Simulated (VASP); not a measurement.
# Fe (Im-3m) in VASP: further runs

Fe is run at these levels: PBE; tasks: single point.

Program: VASP 6.6.1. These are calculated values, not measurements. Logs are shortened: lines on timing, memory, paths and dates and some standing lists are left out, and cuts for length are marked.

### 1 The cell of the first run

It takes space group Im-3m (No. 229, cubic). Conventional cell: a = 2.758 Å, b = 2.758 Å, c = 2.758 Å, α = 90.00°, β = 90.00°, γ = 90.00°. Fe (site symmetry m-3m) has 14 Fe at 2.39 to 2.76 Å within 3.2 Å.

### 2 Single point, PBE

INCAR reads:

```
SYSTEM = Fe
PREC = Accurate
ENCUT = 520
EDIFF = 1E-7
ISMEAR = 0
SIGMA = 0.05
LREAL = .FALSE.
LASPH = .TRUE.
NELM = 60
ALGO = Fast
ISIF = 2
LWAVE = .FALSE.
LCHARG = .FALSE.
GGA = PE
NBANDS = 10
```

KPOINTS reads:

```
Automatic mesh
0
G
  22 22 22
  0 0 0
```

POSCAR reads:

```
Fe
1.0
   -1.3789566335      1.3789566335      1.3789566335
    1.3789566335     -1.3789566335      1.3789566335
    1.3789566335      1.3789566335     -1.3789566335
Fe
1
Direct
    0.0000000000      0.0000000000      0.0000000000
```

Potentials or basis: VASP PAW PBE potentials, release 64 (Fe).

On the command line:

```
$ cat potpaw_PBE.64/Fe/POTCAR > POTCAR
$ mpirun -np 1 vasp_std > vasp.out
```

OUTCAR:

```text
SYSTEM = Fe
   PREC = Accurate
   ENCUT = 520
   EDIFF = 1E-7
   ISMEAR = 0
   LREAL = .FALSE.
   LASPH = .TRUE.
   NELM = 60
   ISIF = 2
   GGA = PE

 ion  position               nearest neighbor table
   1  0.000  0.000  0.000-

  LATTYP: Found a body centered cubic cell.
 ALAT       =     2.7579132670

  Lattice vectors:

 A1 = (  -1.3789566335,   1.3789566335,   1.3789566335)
 A2 = (   1.3789566335,  -1.3789566335,   1.3789566335)
 A3 = (   1.3789566335,   1.3789566335,  -1.3789566335)

Analysis of symmetry for initial positions (statically):
=====================================================================
 Subroutine PRICEL returns:
 Original cell was already a primitive cell.

 Routine SETGRP: Setting up the symmetry group for a
 body centered cubic supercell.

 Subroutine GETGRP returns: Found 48 space group operations
 (whereof 48 operations were pure point group operations)
 out of a pool of 48 trial point group operations.

The static configuration has the point symmetry O_h .

Analysis of symmetry for dynamics (positions and initial velocities):
=====================================================================
 Subroutine PRICEL returns:
 Original cell was already a primitive cell.

 Routine SETGRP: Setting up the symmetry group for a
 body centered cubic supercell.

 Subroutine GETGRP returns: Found 48 space group operations
 (whereof 48 operations were pure point group operations)
 out of a pool of 48 trial point group operations.

The dynamic configuration has the point symmetry O_h .

 Subroutine INISYM returns: Found 48 space group operations
 (whereof 48 operations are pure point group operations),
 and found     1 'primitive' translations

----------------------------------------------------------------------------------------

                                     Primitive cell

  volume of cell :      10.4885

  direct lattice vectors                    reciprocal lattice vectors
    -1.378956634  1.378956634  1.378956634     0.000000000  0.362592984  0.362592984
     1.378956634 -1.378956634  1.378956634     0.362592984  0.000000000  0.362592984
     1.378956634  1.378956634 -1.378956634     0.362592984  0.362592984  0.000000000

  length of vectors
     2.388422951  2.388422951  2.388422951     0.512783915  0.512783915  0.512783915

  position of ions in fractional coordinates (direct lattice)
     0.000000000  0.000000000  0.000000000

  ion indices of the primitive-cell ions
   primitive index   ion index
                 1           1

----------------------------------------------------------------------------------------

 KPOINTS: Automatic mesh

Automatic generation of k-mesh.
 Grid dimensions read from file:
 generate k-points for:   22   22   22

 Generating k-lattice:

  Cartesian coordinates                     Fractional coordinates (reciprocal lattice)
     0.000000000  0.016481499  0.016481499     0.045454545  0.000000000  0.000000000
     0.016481499  0.000000000  0.016481499     0.000000000  0.045454545  0.000000000
     0.016481499  0.016481499  0.000000000     0.000000000  0.000000000  0.045454545

  Length of vectors
     0.023308360  0.023308360  0.023308360

  Shift w.r.t. Gamma in fractional coordinates (k-lattice)
     0.000000000  0.000000000  0.000000000

 Subroutine IBZKPT returns following result:
 ===========================================

 Found    328 irreducible k-points:

 Following reciprocal coordinates:
            Coordinates               Weight
  0.000000  0.000000  0.000000      1.000000
  0.045455  0.000000  0.000000     12.000000
  0.090909  0.000000  0.000000     12.000000
  0.136364  0.000000  0.000000     12.000000
  0.181818  0.000000  0.000000     12.000000
  0.227273  0.000000  0.000000     12.000000
[... 16 lines left out ...]
  0.090909  0.090909  0.000000     24.000000
  0.136364  0.090909 -0.000000     48.000000
 [... further k-points ...]
   k-points           NKPTS =    328   k-points in BZ     NKDIM =    328   number of bands    NBANDS=     10
   number of dos      NEDOS =    301   number of ions     NIONS =      1
   total plane-waves  NPLWV =   5832
   dimension x,y,z NGX =    18 NGY =   18 NGZ =   18
   dimension x,y,z NGXF=    36 NGYF=   36 NGZF=   36
   ions per type =               1
   NGX,Y,Z   is equivalent  to a cutoff of  12.53, 12.53, 12.53 a.u.
   NGXF,Y,Z  is equivalent  to a cutoff of  25.06, 25.06, 25.06 a.u.
 SYSTEM =  Fe
   PREC   = accura    normal or accurate (medium, high low for compatibility)
   ISTART =      0    job   : 0-new  1-cont  2-samecut
   ICHARG =      2    charge: 1-file 2-atom 10-const
   ISPIN  =      1    spin polarized calculation?
   LNONCOLLINEAR =      F non collinear calculations
   LSORBIT =      F    spin-orbit coupling
   LASPH  =      T    aspherical Exc in radial PAW
   ENCUT  =  520.0 eV  38.22 Ry    6.18 a.u.   4.44  4.44  4.44*2*pi/ulx,y,z
   NELM   =     60;   NELMIN=  2; NELMDL= -5     # of ELM steps
   EDIFF  = 0.1E-06   stopping-criterion for ELM
   LREAL  =      F    real-space projection
   EDIFFG = 0.1E-05   stopping-criterion for IOM
   NSW    =      0    number of steps for IOM
   IBRION =     -1    ionic relax: 0-MD 1-quasi-New 2-CG
   NFREE  =      0    steps in history (QN), initial steepest desc. (CG)
   ISIF   =      2    stress and relaxation
   ISYM   =      2    0-nonsym 1-usesym 2-fastsym
   POTIM  = 0.5000    time-step for ionic-motion
   TEBEG  =    0.0;   TEEND  =   0.0 temperature during run
   PSTRESS=    0.0 pullay stress
   NELECT =       8.0000    total number of electrons
   NUPDOWN=      -1.0000    fix difference up-down
   EMIN   =  10.00;   EMAX   =-10.00  energy-range for DOS
   EFERMI =   0.00;   METHOD = LEGACY
   ISMEAR =     0;   SIGMA  =   0.05  broadening in eV -4-tet -1-fermi 0-gaus
   EFERMI_NEDOS =   21; number of points for ismear=-14 and -15
   IALGO  =     68    algorithm
   IMIX   =      4    mixing-type and parameters
     AMIX     =   0.40;   BMIX     =  1.00
     AMIX_MAG =   1.60;   BMIX_MAG =  1.00
  volume/ion in A,a.u.               =      10.49        70.78
  Fermi-wavevector in a.u.,A,eV,Ry     =   1.495779  2.826613 30.441078  2.237356
  Thomas-Fermi vector in A             =   2.607880
   LORBIT       =      0    0 simple, 1 ext, 2 COOP (PROOUT), +10 PAW based schemes
   GGA     = PE    functional components
   LHFCALC =     F    Hartree Fock is set to
   AEXX    =    0.0000 exact exchange contribution
   IVDW    =     0    specifies the selected vdW correction
   LEPSILON=     F    determine dielectric tensor
   LRPA    =     F    only Hartree local field effects (RPA)
 non-spin polarized calculation
 RMM-DIIS sequential band-by-band and
 Gauss-broadening in eV      SIGMA  =   0.05
  energy-cutoff  :      520.00
  volume of cell :       10.49
 maximum number of plane-waves:       321
 NGX is ok and might be reduce to    18
   NGX =  9   NGY =  9   NGZ =  9

 number of electron       7.9999995 magnetization

 Free energy of the ion-electron system (eV)
  ---------------------------------------------------
  ext. energy  EPLUGINS =         0.00000000
  ---------------------------------------------------
  free energy    TOTEN  =        -7.76635419 eV

  energy without entropy =       -7.76229725  energy(sigma->0) =       -7.76432572

 E-fermi :   6.7384     XC(G=0): -13.6189

 val. band max:        6.7369600142   @ k =   0.1818   0.0455   0.0455
 cond. band min:       6.7390940151   @ k =   0.3636   0.0909   0.0909
 fundamental gap:      0.0021340010
 Fermi energy:         6.7384206610

 k-point     1 :       0.0000    0.0000    0.0000
  band No.  band energies     occupation
      1      -2.1588      2.00000
      2       4.9410      2.00000
      3       4.9410      2.00000
      4       4.9410      2.00000
      5       6.6825      1.88611
      6       6.6825      1.88610
      7      32.3959      0.00000
      8      32.3959      0.00000
      9      32.3959      0.00000
     10      38.1782      0.00000

 k-point     2 :       0.0455    0.0000    0.0000
  band No.  band energies     occupation
      1      -2.0670      2.00000
      2       4.9124      2.00000
      3       4.9380      2.00000
      4       4.9944      2.00000
      5       6.6518      1.98574
      6       6.6848      1.87065
      7      31.8647      0.00000
      8      32.2930      0.00000
      9      32.3647      0.00000
     10      37.8603      0.00000

 k-point     3 :       0.0909    0.0000    0.0000
  band No.  band energies     occupation
      1      -1.7957      2.00000
      2       4.8294      2.00000
      3       4.9237      2.00000
      4       5.1519      2.00000
      5       6.5721      2.00000
      6       6.6920      1.81091
      7      30.5411      0.00000
      8      31.9280      0.00000
      9      32.2803      0.00000
     10      37.4126      0.00000

 k-point     4 :       0.1364    0.0000    0.0000
  band No.  band energies     occupation
      1      -1.3571      2.00000
      2       4.7004      2.00000
      3       4.8853      2.00000
      4       5.4060      2.00000
      5       6.4779      2.00000
      6       6.7052      1.65195
      7      28.7838      0.00000
      8      31.2399      0.00000
      9      32.1640      0.00000
     10      37.1935      0.00000
[... 222 lines left out ...]
 k-point    22 :       0.4545    0.0455   -0.0000
  band No.  band energies     occupation
      1       1.8755      2.00000
      2       3.6569      2.00000
      3       6.5110      2.00000
      4       6.6665      1.95807
      5       7.2676      0.00000
      6       8.4017      0.00000
      7      15.4258      0.00000
      8      25.4754      0.00000
      9      28.0554      0.00000
     10      32.0105      0.00000

 k-point    23 :       0.0909    0.0909    0.0000
  band No.  band energies     occupation
      1      -1.1003      2.00000
      2       4.6876      2.00000
      3       4.7657      2.00000
      4       5.5912      2.00000
      5       6.4049      2.00000
      6       6.7415      0.93067
      7      28.4189      0.00000
      8      29.6886      0.00000
      9      32.8512      0.00000
     10      34.8115      0.00000

 k-point    24 :       0.1364    0.0909   -0.0000
  band No.  band energies     occupation
      1      -0.5295      2.00000
      2       4.5419      2.00000
      3       4.6638      2.00000
      4       5.9477      2.00000
      5       6.3309      2.00000
      6       6.7848      0.18965
      7      26.7622      0.00000
      8      28.5150      0.00000
      9      32.8447      0.00000
     10      33.4116      0.00000

 [... further k-points ...]
[... 5 lines left out ...]
  --------------------------------------------------------------------------------------
  -------------------------------------------------------------------------------------
  Total       -0.0328643     -0.0328643     -0.0328643     -0.0000000      0.0000000      0.0000000
  in kB       -5.0202311     -5.0202311     -5.0202311     -0.0000000      0.0000000      0.0000000
  external PRESSURE =      -5.0202311 kB  Pullay stress =       0.0000000 kB

 VOLUME and BASIS-vectors are now :
 -----------------------------------------------------------------------------
  energy-cutoff  :      520.00
  volume of cell :       10.49
      direct lattice vectors                 reciprocal lattice vectors
    -1.378956634  1.378956634  1.378956634     0.000000000  0.362592984  0.362592984
     1.378956634 -1.378956634  1.378956634     0.362592984  0.000000000  0.362592984
     1.378956634  1.378956634 -1.378956634     0.362592984  0.362592984  0.000000000

 POSITION                                       TOTAL-FORCE (eV/Angst)
 -----------------------------------------------------------------------------------
      0.00000      0.00000      0.00000         0.000000      0.000000      0.000000
 -----------------------------------------------------------------------------------
    total drift:                                0.000000     -0.000000      0.000000

  FREE ENERGIE OF THE ION-ELECTRON SYSTEM (eV)
  ---------------------------------------------------
  free  energy   TOTEN  =        -7.7663541889 eV

  energy  without entropy=       -7.7622972516  energy(sigma->0) =       -7.76432572
```

Wall time 30 s (1 thread of AMD EPYC 7R13 (Zen 3), shared host); peak memory 0.12 GiB.

What came out:

```yaml
Free_energy: -7.7664 eV
Pressure: -0.5 GPa
Band_gap_on_the_k_mesh: zero (band 4 reaches 7.76 eV, above the bottom of band 5 at 5.66 eV)
```

Levels at points of the mesh, in eV from the Fermi level:
| k point | band 1 | band 2 | band 3 | band 4 | band 5 | band 6 | band 7 | band 8 | band 9 |
| --- | --- | --- | --- | --- | --- | --- | --- | --- | --- |
| (0.00, 0.00, 0.00) | -8.90 | -1.80 | -1.80 | -1.80 | -0.06 | -0.06 | 25.66 | 25.66 | 25.66 |
| (0.50, 0.00, 0.00) | -4.91 | -3.10 | -0.08 | 0.19 | 0.49 | 1.34 | 8.56 | 19.01 | 21.72 |
| (0.50, 0.50, 0.50) | -4.67 | -4.67 | 1.03 | 1.03 | 1.03 | 10.59 | 10.59 | 10.59 | 16.84 |

Caveat: the run has no spin polarisation. Spin polarisation is off, so any magnetic state and its effect on volume and gap are missing.

### 3 Single point, PBE

This run uses another cell than the first one, of 10.82 Å³/atom, 1.031 times its volume.

INCAR reads:

```
SYSTEM = Fe
ALGO = Normal
EDIFF = 1E-7
ENCUT = 520
GGA = PE
ISIF = 2
ISMEAR = 0
LASPH = .TRUE.
LCHARG = .FALSE.
LREAL = .FALSE.
LWAVE = .FALSE.
NBANDS = 10
NELM = 60
PREC = Accurate
SIGMA = 0.05
```

KPOINTS reads:

```
k-points
0
G
  22 22 22
  0 0 0
```

POSCAR reads:

```
Fe
1.0
   -1.3932011820      1.3932011820      1.3932011820
    1.3932011820     -1.3932011820      1.3932011820
    1.3932011820      1.3932011820     -1.3932011820
Fe
1
Direct
    0.0000000000      0.0000000000      0.0000000000
```

Potentials or basis: VASP PAW PBE potentials, release 64 (Fe).

On the command line:

```
$ cat potpaw_PBE.64/Fe/POTCAR > POTCAR
$ mpirun -np 1 vasp_std > vasp.out
```

Wall time 24 s (1 thread of AMD EPYC 7R13 (Zen 3), shared host); peak memory 0.12 GiB.

The run converged. Its results:

```yaml
Free_energy: -7.7571 eV
Pressure: -8.2 GPa
Band_gap_on_the_k_mesh: zero (band 4 reaches 7.38 eV, above the bottom of band 5 at 5.36 eV)
```

Levels at points of the mesh, in eV from the Fermi level:
```
           k point  band 1  band 2  band 3  band 4  band 5  band 6  band 7  band 8
(0.00, 0.00, 0.00)   -8.71   -1.72   -1.72   -1.72   -0.05   -0.05   25.35   25.35
(0.50, 0.00, 0.00)   -4.72   -2.96   -0.07    0.18    0.49    1.28    8.26   18.74
(0.50, 0.50, 0.50)   -4.46   -4.46    0.98    0.98    0.98   10.35   10.35   10.35
```

Caveat: the run has no spin polarisation. Spin polarisation is off, so any magnetic state and its effect on volume and gap are missing.

### 4 Single point, PBE

This run uses another cell than the first one, of 12.02 Å³/atom, 1.146 times its volume.

INCAR reads:

```
SYSTEM = Fe
  PREC = Accurate
  ENCUT = 520
  EDIFF = 1E-6
  ISMEAR = 0
  SIGMA = 0.05
  LREAL = .False.
  LASPH = .True.
  NELM = 80
  ALGO = Normal
  ISIF = 2
  LWAVE = .False.
  LCHARG = .False.
  GGA = PE
  NBANDS = 10
```

KPOINTS reads:

```
regular mesh
0
Gamma
  22 22 22
  0 0 0
```

POSCAR reads:

```
Fe
1.0
   -1.4430000000      1.4430000000      1.4430000000
    1.4430000000     -1.4430000000      1.4430000000
    1.4430000000      1.4430000000     -1.4430000000
Fe
1
Direct
    0.0000000000      0.0000000000      0.0000000000
```

On the command line:

```
$ cat potpaw_PBE.64/Fe/POTCAR > POTCAR
$ mpirun -np 1 vasp_std > vasp.out
```

Run time: 29 s. Hardware: 1 thread of AMD EPYC 7R13 (Zen 3), shared host; peak memory 0.13 GiB.

The run converged. Its results:

- Free energy: -7.6176 eV
- Pressure: -26.9 GPa
- Band gap on the k mesh: zero (band 4 reaches 6.15 eV, above the bottom of band 5 at 4.44 eV)

Levels at points of the mesh, in eV from the Fermi level:
| k point | band 1 | band 2 | band 3 | band 4 | band 5 | band 6 | band 7 | band 8 | band 9 |
| --- | --- | --- | --- | --- | --- | --- | --- | --- | --- |
| (0.00, 0.00, 0.00) | -8.10 | -1.48 | -1.48 | -1.48 | -0.04 | -0.04 | 24.30 | 24.30 | 24.30 |
| (0.50, 0.00, 0.00) | -4.13 | -2.54 | -0.07 | 0.15 | 0.51 | 1.09 | 7.32 | 17.84 | 19.54 |
| (0.50, 0.50, 0.50) | -3.81 | -3.81 | 0.84 | 0.84 | 0.84 | 9.60 | 9.60 | 9.60 | 15.37 |

Caveat: the run has no spin polarisation. Spin polarisation is off, so any magnetic state and its effect on volume and gap are missing.

### 5 Single point, PBE (volume scaled by 0.980)

INCAR reads:

```
SYSTEM = Fe
PREC = Accurate
ENCUT = 600
EDIFF = 1E-6
ISMEAR = 0
SIGMA = 0.05
LREAL = .FALSE.
LASPH = .TRUE.
NELM = 120
ALGO = Normal
ISIF = 2
LWAVE = .FALSE.
LCHARG = .TRUE.
GGA = PE
LELF = .TRUE.
LVHAR = .TRUE.
NBANDS = 14
GGA_COMPAT = .FALSE.
```

KPOINTS reads:

```
regular mesh
0
G
  22 22 22
  0 0 0
```

POSCAR reads:

```
Fe
1.0
   -1.3697016121      1.3697016121      1.3697016121
    1.3697016121     -1.3697016121      1.3697016121
    1.3697016121      1.3697016121     -1.3697016121
Fe
1
Direct
    0.0000000000      0.0000000000      0.0000000000
```

Potentials or basis: VASP PAW PBE potentials, release 64 (Fe_sv).

On the command line:

```
$ cat potpaw_PBE.64/Fe_sv/POTCAR > POTCAR
$ mpirun -np 1 vasp_std > vasp.out
```

It took 33 s on 1 thread of Intel Xeon Platinum 8488C (Sapphire Rapids), shared host; peak memory 0.16 GiB.

The run converged. Its results:

```
Free energy            : -7.8825 eV
Pressure               : 1.6 GPa
Band gap on the k mesh : zero (band 8 reaches 15.01 eV, above the bottom of band 9 at 12.81 eV)
```

Levels at points of the mesh, in eV from the Fermi level:
```csv
k point,band 4,band 5,band 6,band 7,band 8,band 9,band 10,band 11,band 12,band 13
"(0.00, 0.00, 0.00)",-53.00,-9.11,-1.86,-1.86,-1.86,-0.06,-0.06,25.16,25.16,25.16
"(0.50, 0.00, 0.00)",-53.00,-5.09,-3.22,-0.08,0.21,0.37,1.40,8.73,18.79,21.79
"(0.50, 0.50, 0.50)",-53.42,-4.85,-4.85,1.07,1.07,1.07,10.58,10.58,10.58,17.02
```

Caveat: the cell differs from its parent crystal (volume scaled by 0.980); the run has no spin polarisation. Spin polarisation is off, so any magnetic state and its effect on volume and gap are missing.

### 6 The runs side by side

```tsv
potentials or basis	cell	cutoff (eV)	second run	gap on the mesh (eV)	pressure (GPa)
VASP PAW PBE potentials, release 64 (Fe)	a = 2.388 Å, angles 109.5°, 1 atom	520	-	none	-0.5
VASP PAW PBE potentials, release 64 (Fe)	a = 2.413 Å, angles 109.5°, 1 atom	520	-	none	-8.2
VASP PAW PBE potentials, release 64 (Fe)	a = 2.499 Å, angles 109.5°, 1 atom	520	-	none	-26.9
VASP PAW PBE potentials, release 64 (Fe_sv)	a = 2.372 Å, angles 109.5°, 1 atom	600	valence_matched	none	1.6
```

Alike in all rows: task single point; level PBE; no spin polarisation; k mesh 22 × 22 × 22; smearing gaussian 0.05 eV.

Caveats: the run has no spin polarisation.

Absolute energies hang on the potentials; compare differences alone.
